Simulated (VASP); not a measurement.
Input of a VASP 6.6.1 run:

File POSCAR:

```
BN
1.0
    0.0000000000      1.7458259400      1.7458259400
    1.7458259400      0.0000000000      1.7458259400
    1.7458259400      1.7458259400      0.0000000000
B N
1 1
Direct
    0.0000000000      0.0000000000      0.0000000000
    0.5000000000      0.5000000000      0.5000000000
```

Contents of INCAR.step1:

```
SYSTEM = BN
  ALGO = Normal
  EDIFF = 1E-8
  ENCUT = 500
  GGA = PE
  ISMEAR = 0
  LASPH = .TRUE.
  LCHARG = .FALSE.
  LREAL = .FALSE.
  LWAVE = .TRUE.
  NELM = 80
  PREC = Accurate
  SIGMA = 0.01
```

The input INCAR.step2:

```
SYSTEM = BN
  ALGO = Exact
  EDIFF = 1E-8
  ENCUT = 500
  GGA = PE
  ISMEAR = 0
  ISTART = 1
  LASPH = .TRUE.
  LCHARG = .FALSE.
  LOPTICS = .TRUE.
  LREAL = .FALSE.
  LWAVE = .TRUE.
  NBANDS = 48
  NELM = 1
  PREC = Accurate
  SIGMA = 0.01
```

INCAR.step3

```
SYSTEM = BN
  ALGO = EVGW0
  EDIFF = 1E-8
  ENCUT = 500
  ENCUTGW = 150.0
  GGA = PE
  ISMEAR = 0
  ISTART = 1
  LASPH = .TRUE.
  LCHARG = .FALSE.
  LREAL = .FALSE.
  LWAVE = .FALSE.
  NBANDS = 48
  NBANDSGW = 12
  NELMGW = 1
  NOMEGA = 48
  PREC = Accurate
  PRECFOCK = Fast
  SIGMA = 0.01
```

KPOINTS

```
k-points
0
G
  8 8 8
  0 0 0
```

Potentials or basis: VASP PAW PBE potentials, release 64 (B_GW, N_GW).

Run with:

```sh
$ cat potpaw_PBE.64/B_GW/POTCAR potpaw_PBE.64/N_GW/POTCAR > POTCAR
$ cp INCAR.step1 INCAR
$ mpirun -np 1 vasp_std > vasp.out
$ cp INCAR.step2 INCAR
$ mpirun -np 1 vasp_std > vasp.out
$ cp INCAR.step3 INCAR
$ mpirun -np 1 vasp_std > vasp.out
```

Problem. Estimate the quasiparticle gap.

Solution. 1.83 eV.

Problem. Estimate the least direct quasiparticle gap.

Solution. 6.83 eV.

Problem. Predict the least direct gap of the starting levels on the mesh.

Solution. 5.84 eV.

Caveat: the k points lie up to 0.39 Å⁻¹ apart; bands, screening cutoff and mesh are small and nothing is extrapolated, so the quasiparticle values aren't converged.

Timing: the VASP run behind this (2 atoms in its input) took 4.3 min (wall time) on one MPI rank of Intel Xeon 8259CL. The host was shared with other jobs.
